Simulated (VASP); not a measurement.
# GaN (P6_3mc) in VASP: single point with LDA

Aim: the single point of GaN with LDA.

Program: VASP 6.6.1. These are calculated values, not measurements. Logs are shortened: lines on timing, memory, paths and dates and some standing lists are left out, and cuts for length are marked.

## 1. The cell of the first run

The structure is hexagonal, space group P6_3mc (No. 186). Conventional cell: a = 3.152 Å, b = 3.152 Å, c = 5.138 Å, α = 90.00°, β = 90.00°, γ = 120.00°. Ga (site symmetry 3m) has 4 N at 1.93 Å within 2.6 Å. Within 2.6 Å of N (site symmetry 3m) lie 4 Ga at 1.93 Å.

## 2. Single point, LDA

File INCAR:

```
SYSTEM = GaN
PREC = Accurate ; ENCUT = 600
EDIFF = 1E-6 ; ISMEAR = 0
SIGMA = 0.01 ; LREAL = .FALSE.
LASPH = .TRUE. ; NELM = 120
ALGO = Normal ; ISIF = 2
LWAVE = .FALSE. ; LCHARG = .FALSE.
GGA = CA ; NBANDS = 26
GGA_COMPAT = .FALSE.
```

File KPOINTS:

```
regular mesh
0
G
  8 8 5
  0 0 0
```

File POSCAR:

```
GaN
1.0
    3.1518405970      0.0000000000      0.0000000000
   -1.5759202985      2.7295740257      0.0000000000
    0.0000000000      0.0000000000      5.1384627891
Ga N
2 2
Direct
    0.3333333333      0.6666666667      0.0001992407
    0.6666666667      0.3333333333      0.5001992407
    0.3333333333      0.6666666667      0.3766007593
    0.6666666667      0.3333333333      0.8766007593
```

Potentials or basis: VASP PAW LDA potentials, release 64 (Ga_d, N).

The run is started by

```sh
$ cat potpaw_LDA.64/Ga_d/POTCAR potpaw_LDA.64/N/POTCAR > POTCAR
$ mpirun -np 1 vasp_std > vasp.out
```

OUTCAR:

```text
SYSTEM = GaN
   PREC = Accurate
   ENCUT = 600
   EDIFF = 1E-6
   ISMEAR = 0
   LREAL = .FALSE.
   LASPH = .TRUE.
   NELM = 120
   ISIF = 2
   GGA = CA

 ion  position               nearest neighbor table
   1  0.333  0.667  0.000-   4 1.93   4 1.93   4 1.93   3 1.93
   2  0.667  0.333  0.500-   3 1.93   3 1.93   3 1.93   4 1.93
   3  0.333  0.667  0.377-   2 1.93   2 1.93   2 1.93   1 1.93
   4  0.667  0.333  0.877-   1 1.93   1 1.93   1 1.93   2 1.93

  LATTYP: Found a hexagonal cell.
 ALAT       =     3.1518405970
 C/A-ratio  =     1.6303054139

  Lattice vectors:

 A1 = (   3.1518405970,   0.0000000000,   0.0000000000)
 A2 = (  -1.5759202985,   2.7295740257,   0.0000000000)
 A3 = (   0.0000000000,   0.0000000000,   5.1384627891)

Analysis of symmetry for initial positions (statically):
=====================================================================
 Subroutine PRICEL returns:
 Original cell was already a primitive cell.

 Routine SETGRP: Setting up the symmetry group for a
 hexagonal supercell.

 Subroutine GETGRP returns: Found 12 space group operations
 (whereof  6 operations were pure point group operations)
 out of a pool of 24 trial point group operations.

The static configuration has the point symmetry C_3v.
 The point group associated with its full space group is C_6v.

Analysis of symmetry for dynamics (positions and initial velocities):
=====================================================================
 Subroutine PRICEL returns:
 Original cell was already a primitive cell.

 Routine SETGRP: Setting up the symmetry group for a
 hexagonal supercell.

 Subroutine GETGRP returns: Found 12 space group operations
 (whereof  6 operations were pure point group operations)
 out of a pool of 24 trial point group operations.

The dynamic configuration has the point symmetry C_3v.
 The point group associated with its full space group is C_6v.

 Subroutine INISYM returns: Found 12 space group operations
 (whereof  6 operations are pure point group operations),
 and found     1 'primitive' translations

----------------------------------------------------------------------------------------

                                     Primitive cell

  volume of cell :      44.2071

  direct lattice vectors                    reciprocal lattice vectors
     3.151840597  0.000000000  0.000000000     0.317274928  0.183178765  0.000000000
    -1.575920299  2.729574026  0.000000000     0.000000000  0.366357531  0.000000000
     0.000000000  0.000000000  5.138462789     0.000000000  0.000000000  0.194610731

  length of vectors
     3.151840597  3.151840597  5.138462789     0.366357531  0.366357531  0.194610731

  position of ions in fractional coordinates (direct lattice)
     0.333333333  0.666666667  0.000199241
     0.666666667  0.333333333  0.500199241
     0.333333333  0.666666667  0.376600759
     0.666666667  0.333333333  0.876600759

  ion indices of the primitive-cell ions
   primitive index   ion index
                 1           1
                 2           2
                 3           3
                 4           4

----------------------------------------------------------------------------------------

 KPOINTS: regular mesh

Automatic generation of k-mesh.
 Grid dimensions read from file:
 generate k-points for:    8    8    5

 Generating k-lattice:

  Cartesian coordinates                     Fractional coordinates (reciprocal lattice)
     0.039659366  0.022897346  0.000000000     0.125000000  0.000000000  0.000000000
     0.000000000  0.045794691  0.000000000     0.000000000  0.125000000  0.000000000
     0.000000000  0.000000000  0.038922146     0.000000000  0.000000000  0.200000000

  Length of vectors
     0.045794691  0.045794691  0.038922146

  Shift w.r.t. Gamma in fractional coordinates (k-lattice)
     0.000000000  0.000000000  0.000000000

 Subroutine IBZKPT returns following result:
 ===========================================

 Found     30 irreducible k-points:

 Following reciprocal coordinates:
            Coordinates               Weight
  0.000000  0.000000  0.000000      1.000000
  0.125000  0.000000  0.000000      6.000000
  0.250000  0.000000  0.000000      6.000000
  0.375000  0.000000  0.000000      6.000000
  0.500000  0.000000  0.000000      3.000000
  0.125000  0.125000  0.000000      6.000000
[... 16 lines left out ...]
  0.250000  0.000000  0.400000     12.000000
  0.375000  0.000000  0.400000     12.000000
 [... further k-points ...]
   k-points           NKPTS =     30   k-points in BZ     NKDIM =     30   number of bands    NBANDS=     26
   number of dos      NEDOS =    301   number of ions     NIONS =      4
   total plane-waves  NPLWV =  32928
   dimension x,y,z NGX =    28 NGY =   28 NGZ =   42
   dimension x,y,z NGXF=    56 NGYF=   56 NGZF=   84
   ions per type =               2   2
   NGX,Y,Z   is equivalent  to a cutoff of  14.77, 14.77, 13.59 a.u.
   NGXF,Y,Z  is equivalent  to a cutoff of  29.54, 29.54, 27.18 a.u.
 SYSTEM =  GaN
   PREC   = accura    normal or accurate (medium, high low for compatibility)
   ISTART =      0    job   : 0-new  1-cont  2-samecut
   ICHARG =      2    charge: 1-file 2-atom 10-const
   ISPIN  =      1    spin polarized calculation?
   LNONCOLLINEAR =      F non collinear calculations
   LSORBIT =      F    spin-orbit coupling
   LASPH  =      T    aspherical Exc in radial PAW
   ENCUT  =  600.0 eV  44.10 Ry    6.64 a.u.   6.30  6.30 10.26*2*pi/ulx,y,z
   NELM   =    120;   NELMIN=  2; NELMDL= -5     # of ELM steps
   EDIFF  = 0.1E-05   stopping-criterion for ELM
   LREAL  =      F    real-space projection
   EDIFFG = 0.1E-04   stopping-criterion for IOM
   NSW    =      0    number of steps for IOM
   IBRION =     -1    ionic relax: 0-MD 1-quasi-New 2-CG
   NFREE  =      0    steps in history (QN), initial steepest desc. (CG)
   ISIF   =      2    stress and relaxation
   ISYM   =      2    0-nonsym 1-usesym 2-fastsym
   POTIM  = 0.5000    time-step for ionic-motion
   TEBEG  =    0.0;   TEEND  =   0.0 temperature during run
   PSTRESS=    0.0 pullay stress
   NELECT =      36.0000    total number of electrons
   NUPDOWN=      -1.0000    fix difference up-down
   EMIN   =  10.00;   EMAX   =-10.00  energy-range for DOS
   EFERMI =   0.00;   METHOD = LEGACY
   ISMEAR =     0;   SIGMA  =   0.01  broadening in eV -4-tet -1-fermi 0-gaus
   EFERMI_NEDOS =   21; number of points for ismear=-14 and -15
   IALGO  =     38    algorithm
   IMIX   =      4    mixing-type and parameters
     AMIX     =   0.40;   BMIX     =  1.00
     AMIX_MAG =   1.60;   BMIX_MAG =  1.00
  volume/ion in A,a.u.               =      11.05        74.58
  Fermi-wavevector in a.u.,A,eV,Ry     =   1.528780  2.888975 31.799089  2.337167
  Thomas-Fermi vector in A             =   2.636491
   LORBIT       =      0    0 simple, 1 ext, 2 COOP (PROOUT), +10 PAW based schemes
   GGA     = CA    functional components
   LHFCALC =     F    Hartree Fock is set to
   AEXX    =    0.0000 exact exchange contribution
   IVDW    =     0    specifies the selected vdW correction
   LEPSILON=     F    determine dielectric tensor
   LRPA    =     F    only Hartree local field effects (RPA)
 non-spin polarized calculation
 Gauss-broadening in eV      SIGMA  =   0.01
  energy-cutoff  :      600.00
  volume of cell :       44.21
 maximum number of plane-waves:      1489
 NGX is ok and might be reduce to    28

 number of electron      35.9999987 magnetization

 Free energy of the ion-electron system (eV)
  ---------------------------------------------------
  ext. energy  EPLUGINS =         0.00000000
  ---------------------------------------------------
  free energy    TOTEN  =       -27.91005585 eV

  energy without entropy =      -27.91005585  energy(sigma->0) =      -27.91005585

 E-fermi :   5.5547     XC(G=0): -12.2984

 val. band max:        5.4406011963   @ k =   0.0000   0.0000   0.0000
 cond. band min:       7.5853602988   @ k =   0.0000   0.0000   0.0000
 fundamental gap:      2.1447591025
 Fermi energy:         5.5546765531

 k-point     1 :       0.0000    0.0000    0.0000
  band No.  band energies     occupation
      1     -10.7023      2.00000
      2      -9.7213      2.00000
      3      -8.1475      2.00000
      4      -8.1302      2.00000
      5      -8.1302      2.00000
      6      -8.0631      2.00000
[... 18 lines left out ...]
     25      17.2186      0.00000
     26      17.2186      0.00000

 k-point     2 :       0.1250    0.0000    0.0000
  band No.  band energies     occupation
      1     -10.5400      2.00000
      2      -9.6814      2.00000
      3      -8.1294      2.00000
      4      -8.1066      2.00000
      5      -8.0825      2.00000
      6      -8.0425      2.00000
[... 18 lines left out ...]
     25      16.7497      0.00000
     26      17.5500      0.00000

 k-point     3 :       0.2500    0.0000    0.0000
  band No.  band energies     occupation
      1     -10.1585      2.00000
      2      -9.6065      2.00000
      3      -8.0871      2.00000
      4      -8.0652      2.00000
      5      -7.9987      2.00000
      6      -7.9504      2.00000
[... 18 lines left out ...]
     25      16.8976      0.00000
     26      18.2354      0.00000

 k-point     4 :       0.3750    0.0000    0.0000
  band No.  band energies     occupation
      1      -9.8348      2.00000
      2      -9.5599      2.00000
      3      -8.0747      2.00000
      4      -8.0497      2.00000
      5      -7.9576      2.00000
      6      -7.8950      2.00000
[... 18 lines left out ...]
     25      17.3527      0.00000
     26      18.8773      0.00000
[... 496 lines left out ...]
      1     -10.1424      2.00000
      2      -9.8638      2.00000
      3      -8.1021      2.00000
      4      -8.0889      2.00000
      5      -8.0799      2.00000
      6      -8.0650      2.00000
[... 18 lines left out ...]
     25      16.0550      0.00000
     26      16.5769      0.00000

 k-point    23 :       0.2500    0.0000    0.4000
  band No.  band energies     occupation
      1      -9.8750      2.00000
      2      -9.7022      2.00000
      3      -8.0763      2.00000
      4      -8.0477      2.00000
      5      -8.0280      2.00000
      6      -7.9923      2.00000
[... 18 lines left out ...]
     25      16.8098      0.00000
     26      17.4267      0.00000

 k-point    24 :       0.3750    0.0000    0.4000
  band No.  band energies     occupation
      1      -9.6761      2.00000
      2      -9.5920      2.00000
      3      -8.0860      2.00000
      4      -8.0491      2.00000
      5      -7.9854      2.00000
      6      -7.9294      2.00000
[... 18 lines left out ...]
     25      17.1338      0.00000
     26      18.1013      0.00000

 [... further k-points ...]

------------------------ aborting loop because EDIFF is reached ----------------------------------------

  FORCE on cell =-STRESS in cart. coord.  units (eV):
  Direction    XX          YY          ZZ          XY          YZ          ZX
  --------------------------------------------------------------------------------------
  -------------------------------------------------------------------------------------
  Total        0.2698521      0.2698521      0.2656347      0.0000000      0.0000000      0.0000000
  in kB        9.7801170      9.7801170      9.6272681      0.0000000      0.0000000      0.0000000
  external PRESSURE =       9.7291674 kB  Pullay stress =       0.0000000 kB

 VOLUME and BASIS-vectors are now :
 -----------------------------------------------------------------------------
  energy-cutoff  :      600.00
  volume of cell :       44.21
      direct lattice vectors                 reciprocal lattice vectors
     3.151840597  0.000000000  0.000000000     0.317274928  0.183178765  0.000000000
    -1.575920299  2.729574026  0.000000000     0.000000000  0.366357531  0.000000000
     0.000000000  0.000000000  5.138462789     0.000000000  0.000000000  0.194610731

 POSITION                                       TOTAL-FORCE (eV/Angst)
 -----------------------------------------------------------------------------------
     -0.00000      1.81972      0.00102        -0.000000     -0.000000      0.001059
      1.57592      0.90986      2.57026         0.000000      0.000000      0.001059
     -0.00000      1.81972      1.93515         0.000000      0.000000     -0.001059
      1.57592      0.90986      4.50438         0.000000     -0.000000     -0.001059
 -----------------------------------------------------------------------------------
    total drift:                               -0.000000     -0.000000      0.000565

  FREE ENERGIE OF THE ION-ELECTRON SYSTEM (eV)
  ---------------------------------------------------
  free  energy   TOTEN  =       -27.9100558480 eV

  energy  without entropy=      -27.9100558480  energy(sigma->0) =      -27.91005585
```

Wall time 65 s (1 thread of Intel Xeon 8481C, shared host); peak memory 0.17 GiB.

Results:

| Property | Result |
| --- | --- |
| Free energy | -27.9101 eV |
| Pressure | 1.0 GPa |
| Band gap on the k mesh | 2.14 eV |
